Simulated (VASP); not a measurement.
# Ti in VASP: single point with PBE

Aim: the single point of Ti with PBE.

All numbers are computed with VASP 6.6.1; they aren't measurements. Logs are shortened: lines on timing, memory, paths and dates and some standing lists are left out, and cuts for length are marked.

## 1. The cell of the first run

The cell holds a slab with vacuum, 12 atoms: a = 5.815 Å, b = 5.815 Å, c = 24.988 Å, α = 90.00°, β = 90.00°, γ = 120.00°.

## 2. Single point, PBE

Input file INCAR:

```
SYSTEM = Ti
  PREC = Accurate
  ENCUT = 520
  EDIFF = 1E-6
  ISMEAR = 0
  SIGMA = 0.1
  LREAL = .False.
  LASPH = .True.
  NELM = 60
  ALGO = Normal
  ISIF = 2
  LWAVE = .False.
  LCHARG = .False.
  LDIPOL = .True.
  IDIPOL = 3
  DIPOL = 0.5 0.5 0.411
  GGA = PE
  NBANDS = 84
  KPAR = 2
```

Input file KPOINTS:

```
regular mesh
0
Gamma
  4 4 1
  0 0 0
```

Input file POSCAR:

```
Ti
1.0
    5.8152957309      0.0000000000      0.0000000000
   -2.9076478655      5.0361938335      0.0000000000
    0.0000000000      0.0000000000     24.9884690814
Ti
12
Direct
    0.3333333333      0.1666666667      0.3201476639
    0.3333333333      0.6666666667      0.3201476639
    0.8333333333      0.1666666667      0.3201476639
    0.8333333333      0.6666666667      0.3201476639
    0.6686992082      0.3346002491      0.4107359093
    0.6666055056      0.8335415257      0.4058621427
    0.1670664865      0.3349643684      0.4104087390
    0.1658486199      0.8298295344      0.4093395449
    0.0074408659      0.5149004057      0.5164620096
   -0.0090526888     -0.0098913322      0.4971687158
    0.5074293744      0.5139330043      0.4987157867
    0.5002658838     -0.0100791517      0.4982068761
```

Potentials or basis: VASP PAW PBE potentials, release 64 (Ti_sv).

On the command line:

```bash
> cat potpaw_PBE.64/Ti_sv/POTCAR > POTCAR
> mpirun -np 2 vasp_std > vasp.out
```

OUTCAR:

```text
SYSTEM = Ti
   PREC = Accurate
   ENCUT = 520
   EDIFF = 1E-6
   ISMEAR = 0
   LREAL = .False.
   LASPH = .True.
   NELM = 60
   ISIF = 2
   GGA = PE

 ion  position               nearest neighbor table
   1  0.333  0.167  0.320-   8 2.80   7 2.82   5 2.82   4 2.91   4 2.91   3 2.91   3 2.91   2 2.91
                             2 2.91
   2  0.333  0.667  0.320-   6 2.72   8 2.78   7 2.81   3 2.91   3 2.91   4 2.91   4 2.91   1 2.91
                             1 2.91
   3  0.833  0.167  0.320-   6 2.72   7 2.81   5 2.82   2 2.91   2 2.91   1 2.91   1 2.91   4 2.91
                             4 2.91
   4  0.833  0.667  0.320-   6 2.72   8 2.79   5 2.81   1 2.91   1 2.91   2 2.91   2 2.91   3 2.91
                             3 2.91
   5  0.669  0.335  0.411-  11 2.79  12 2.79   4 2.81   3 2.82   1 2.82   8 2.89   7 2.90   6 2.91
                             6 2.91   7 2.92
   6  0.667  0.834  0.406-   3 2.72   2 2.72   4 2.72  10 2.81  12 2.82  11 2.82   8 2.90   7 2.90
                             5 2.91   5 2.91   7 2.92   8 2.92
   7  0.167  0.335  0.410-  10 2.78  11 2.79   2 2.81   3 2.81   1 2.82   8 2.88   5 2.90   6 2.90
                             6 2.92   5 2.92
   8  0.166  0.830  0.409-  10 2.77   2 2.78  12 2.79   4 2.79   1 2.80   7 2.88   5 2.89   6 2.90
                             6 2.92
   9  0.007  0.515  0.516-  12 2.85  10 2.85
  10  0.991  0.990  0.497-   8 2.77   7 2.78  11 2.79   6 2.81  12 2.85   9 2.85
  11  0.507  0.514  0.499-   5 2.79  12 2.79  10 2.79   7 2.79   6 2.82
  12  0.500  0.990  0.498-   8 2.79  11 2.79   5 2.79   6 2.82   9 2.85  10 2.85

  LATTYP: Found a hexagonal cell.
 ALAT       =     5.8152957309
 C/A-ratio  =     4.2970246463

  Lattice vectors:

 A1 = (   5.8152957309,   0.0000000000,   0.0000000000)
 A2 = (  -2.9076478655,   5.0361938335,   0.0000000000)
 A3 = (   0.0000000000,   0.0000000000,  24.9884690814)

Analysis of symmetry for initial positions (statically):
=====================================================================
 Subroutine PRICEL returns:
 Original cell was already a primitive cell.

 Routine SETGRP: Setting up the symmetry group for a
 hexagonal supercell.

 Subroutine GETGRP returns: Found  1 space group operations
 (whereof  1 operations were pure point group operations)
 out of a pool of 24 trial point group operations.

The static configuration has the point symmetry C_1 .

Analysis of symmetry for dynamics (positions and initial velocities):
=====================================================================
 Subroutine PRICEL returns:
 Original cell was already a primitive cell.

[... 133 lines left out ...]
  volume/ion in A,a.u.               =      60.99       411.56
  Fermi-wavevector in a.u.,A,eV,Ry     =   0.952192  1.799381 12.335980  0.906669
  Thomas-Fermi vector in A             =   2.080732
   LORBIT       =      0    0 simple, 1 ext, 2 COOP (PROOUT), +10 PAW based schemes
   GGA     = PE    functional components
   LHFCALC =     F    Hartree Fock is set to
   AEXX    =    0.0000 exact exchange contribution
   IVDW    =     0    specifies the selected vdW correction
   LEPSILON=     F    determine dielectric tensor
   LRPA    =     F    only Hartree local field effects (RPA)
 non-spin polarized calculation
 Gauss-broadening in eV      SIGMA  =   0.10
  energy-cutoff  :      520.00
  volume of cell :      731.84
 maximum number of plane-waves:     19732
 NGX is ok and might be reduce to    48

 dipolmoment           0.000000      0.000000      0.004459 electrons x Angstroem

 number of electron     143.9999984 magnetization

 dipolmoment           0.000000      0.000000     -0.036073 electrons x Angstroem

 Free energy of the ion-electron system (eV)
  ---------------------------------------------------
  ext. energy  EPLUGINS =         0.00000000
  ---------------------------------------------------
  free energy    TOTEN  =       -86.49754052 eV

  energy without entropy =      -86.38060363  energy(sigma->0) =      -86.43907207

 E-fermi :  -0.6709     XC(G=0):  -4.0820

 val. band max:       -0.6758481521   @ k =   0.2500   0.2500   0.0000
 cond. band min:      -0.6590979233   @ k =   0.5000   0.0000   0.0000
 fundamental gap:      0.0167502288
 Fermi energy:        -0.6708998222

 k-point     1 :       0.0000    0.0000    0.0000
  band No.  band energies     occupation
      1     -57.7555      2.00000
      2     -57.5178      2.00000
      3     -57.4470      2.00000
      4     -57.4402      2.00000
      5     -57.4196      2.00000
      6     -57.4123      2.00000
[... 859 lines left out ...]
     83       0.2477      0.00000
     84       0.2765      0.00000

------------------------ aborting loop because EDIFF is reached ----------------------------------------

 vacuum level on the upper side and lower side of the slab       (xc-potential included)        -0.273        -0.038

  FORCE on cell =-STRESS in cart. coord.  units (eV):
  Direction    XX          YY          ZZ          XY          YZ          ZX
  --------------------------------------------------------------------------------------
  -------------------------------------------------------------------------------------
  Total       -4.2186401     -4.0831519     -0.8413188     -0.0257272     -0.0111272     -0.0225530
  in kB       -9.2356861     -8.9390677     -1.8418628     -0.0563235     -0.0243602     -0.0493743
  external PRESSURE =      -6.6722055 kB  Pullay stress =       0.0000000 kB

 VOLUME and BASIS-vectors are now :
 -----------------------------------------------------------------------------
  energy-cutoff  :      520.00
  volume of cell :      731.84
      direct lattice vectors                 reciprocal lattice vectors
     5.815295731  0.000000000  0.000000000     0.171960300  0.099281326  0.000000000
    -2.907647865  5.036193833  0.000000000     0.000000000  0.198562651  0.000000000
     0.000000000  0.000000000 24.988469081     0.000000000  0.000000000  0.040018458

 POSITION                                       TOTAL-FORCE (eV/Angst)
 -----------------------------------------------------------------------------------
      1.45382      0.83937      8.00000         0.011055      0.035926      0.402768
     -0.00000      3.35746      8.00000        -0.106097     -0.107862     -0.171918
      4.36147      0.83937      8.00000        -0.005554      0.187055     -0.072848
      2.90765      3.35746      8.00000         0.107178     -0.112215     -0.133979
      2.91578      1.68511     10.26366         0.024293      0.014749      0.060562
      1.45286      4.19788     10.14187         0.014892      0.003104      0.010375
     -0.00242      1.68695     10.25549        -0.030135      0.007433      0.057763
     -1.44839      4.17918     10.22877        -0.011715     -0.026929      0.060986
     -1.45388      2.59314     12.90559         0.004898     -0.004659     -0.512955
      2.88376      4.98638     12.42349        -0.005875      0.007980      0.155159
      1.45652      2.58827     12.46214        -0.001289     -0.012830      0.087504
      0.03085      4.98543     12.44943        -0.001652      0.008248      0.056583
 -----------------------------------------------------------------------------------
    total drift:                                0.000259      0.000075      0.000769

  FREE ENERGIE OF THE ION-ELECTRON SYSTEM (eV)
  ---------------------------------------------------
  free  energy   TOTEN  =       -86.4975405168 eV

  energy  without entropy=      -86.3806036274  energy(sigma->0) =      -86.43907207

 vacuum level on the upper side and lower side of the slab         3.474         3.712
```

OSZICAR:

```text
N       E                     dE             d eps       ncg     rms          rms(c)
DAV:   1     0.173877328588E+04    0.17388E+04   -0.78069E+04  2168   0.164E+03
DAV:   2     0.156104662838E+03   -0.15827E+04   -0.15521E+04  1772   0.532E+02
[... 32 lines left out ...]
DAV:  35    -0.864975301474E+02   -0.36317E-04   -0.41648E-06  1176   0.728E-03    0.829E-03
DAV:  36    -0.864975361778E+02   -0.60305E-05   -0.18402E-06  1216   0.582E-03    0.411E-03
DAV:  37    -0.864975378715E+02   -0.16937E-05   -0.64166E-07  1016   0.375E-03    0.251E-03
DAV:  38    -0.864975389137E+02   -0.10422E-05   -0.42901E-07   984   0.315E-03    0.127E-03
DAV:  39    -0.864975399696E+02   -0.10559E-05   -0.46746E-07  1008   0.273E-03    0.800E-04
DAV:  40    -0.864975405168E+02   -0.54720E-06   -0.23568E-07   984   0.239E-03
   1 F= -.86497541E+02 E0= -.86439072E+02  d E =-.116937E+00
```

Run time: 14 min. Hardware: 2 MPI ranks of Intel Xeon 6975P-C (Granite Rapids), shared host; peak memory 1.1 GiB.

Results:

| Quantity | Value |
| --- | --- |
| Free energy | -86.4975 eV |
| Largest force | 0.513 eV/Å |
| Band gap on the k mesh | zero (bands 72 and 73 overlap by 0.66 eV) |

Forces on the atoms (eV/Å):
```
Ti   0.011  0.036  0.403
Ti  -0.106 -0.108 -0.172
Ti  -0.006  0.187 -0.073
Ti   0.107 -0.112 -0.134
Ti   0.024  0.015  0.061
Ti   0.015  0.003  0.010
Ti  -0.030  0.007  0.058
Ti  -0.012 -0.027  0.061
Ti   0.005 -0.005 -0.513
Ti  -0.006  0.008  0.155
Ti  -0.001 -0.013  0.088
Ti  -0.002  0.008  0.057
```

Levels at points of the mesh, in eV from the Fermi level:
| k point | band 70 | band 71 | band 72 | band 73 | band 74 | band 75 | band 76 | band 77 | band 78 | band 79 |
| --- | --- | --- | --- | --- | --- | --- | --- | --- | --- | --- |
| (0.00, 0.00, 0.00) | 0.40 | 0.41 | 0.45 | 0.51 | 0.52 | 0.66 | 0.68 | 0.78 | 0.80 | 0.81 |
| (0.50, 0.00, 0.00) | -0.42 | -0.28 | -0.17 | -0.12 | -0.10 | -0.03 | 0.01 | 0.12 | 0.15 | 0.28 |
| (0.00, 0.50, 0.00) | -0.40 | -0.30 | -0.20 | -0.12 | -0.10 | -0.05 | -0.01 | 0.07 | 0.14 | 0.24 |
| (0.50, 0.50, 0.00) | -0.42 | -0.27 | -0.18 | -0.12 | -0.11 | -0.01 | 0.01 | 0.12 | 0.15 | 0.27 |
